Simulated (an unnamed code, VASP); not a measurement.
## GaN in VASP and in the unnamed code

```
CELL_PARAMETERS angstrom
3.18000 0.00000 0.00000
-1.59000 2.75396 0.00000
0.00000 0.00000 5.16600
ATOMIC_POSITIONS crystal
Ga 0.28675 0.67712 0.01075
Ga 0.70647 0.40670 0.47215
N 0.32759 0.62398 0.41798
N 0.67919 0.29220 0.84911
```

Change from the starting cell: all atoms moved at random (sigma 0.15 Å a component).

Alike in both runs: task single point; functional PBE; k mesh 12 × 12 × 6; occupations gaussian, width 0.05 eV; no spin polarisation.

|  | VASP | unnamed code |
| --- | --- | --- |
| version | VASP 6.6.1 | unnamed code |
| potentials or method | VASP PAW PBE potentials, release 64 (Ga_d, N), cutoff 520 eV | scalar-relativistic, plane waves, PAW |
| valence electrons in the cell | 36 | 36 |

|  | VASP | unnamed code | unnamed code less VASP |
| --- | --- | --- | --- |
| gap on the k mesh at the Fermi level (eV) | 0.86 | 0.87 | +0.011 |
| least direct gap on the mesh (eV) | 0.86 | 0.87 | +0.011 |
| pressure (GPa) | 18.3 | 18.5 | +0.24 |
| traceless stress, the component that is largest in VASP (GPa) | 23.38 | 24.13 | +0.749 |
| rms of the force components (eV/Å) | 2.549 | 2.582 | +0.0333 |

Atom by atom the forces differ by 0.044 eV/Å (rms over components). With one functional, cell and mesh, what is left measures potentials, basis and numerics.

How long it took:

- unnamed code: 26 s of wall time on 1 thread of an Intel Xeon 6975P-C (Granite Rapids), started by `dft run input.yaml --threads 1 --pin off --max-ram 2560MiB --backend cpu --events-out ev --progress --plain --runs-dir out`.

Each time is that of a single run on a shared host, so it is rough. A time includes anything else that the run computed. The unnamed code was a development build.
